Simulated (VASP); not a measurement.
KZnF3, 5 atoms in the cell. It takes space group Pm-3m (No. 221, cubic). The conventional cell has a = 4.046 Å, b = 4.046 Å, c = 4.046 Å, α = 90.00°, β = 90.00°, γ = 90.00°. Within 3.8 Å of K (site symmetry m-3m) lie 12 F at 2.86 Å and 8 Zn at 3.50 Å. Zn (site symmetry m-3m) has 6 F at 2.02 Å within 2.7 Å. Within 2.7 Å of F (site symmetry 4/mmm) lie 2 Zn at 2.02 Å. 

```yaml
Program: VASP 6.6.1
Task: single point
Functional: PBE
Potentials_or_basis: VASP PAW PBE potentials, release 64 (K_sv, Zn, F)
Cutoff: 600 eV
k_mesh: 10 × 10 × 10
Occupations: gaussian, width 0.01 eV
Spin: no spin polarisation
Dipole_correction: no
Further_INCAR_settings: ALGO = Normal; EDIFF = 1e-06; NBANDS = 29
```

Potentials or basis: VASP PAW PBE potentials, release 64 (K_sv, Zn, F).

Run with:

```console
$ cat potpaw_PBE.64/K_sv/POTCAR potpaw_PBE.64/Zn/POTCAR potpaw_PBE.64/F/POTCAR > POTCAR
$ mpirun -np 1 vasp_std > vasp.out
```

Hardware: 1 thread of AMD EPYC 7R43 64-Core Processor (Zen 3), on a shared host.

Estimate the wall time of this run.

It took 94 s on 1 thread of AMD EPYC 7R43 64-Core Processor (Zen 3), with other jobs on the host, peak memory 0.23 GiB. Counts: scf iterations 15, k points 56.
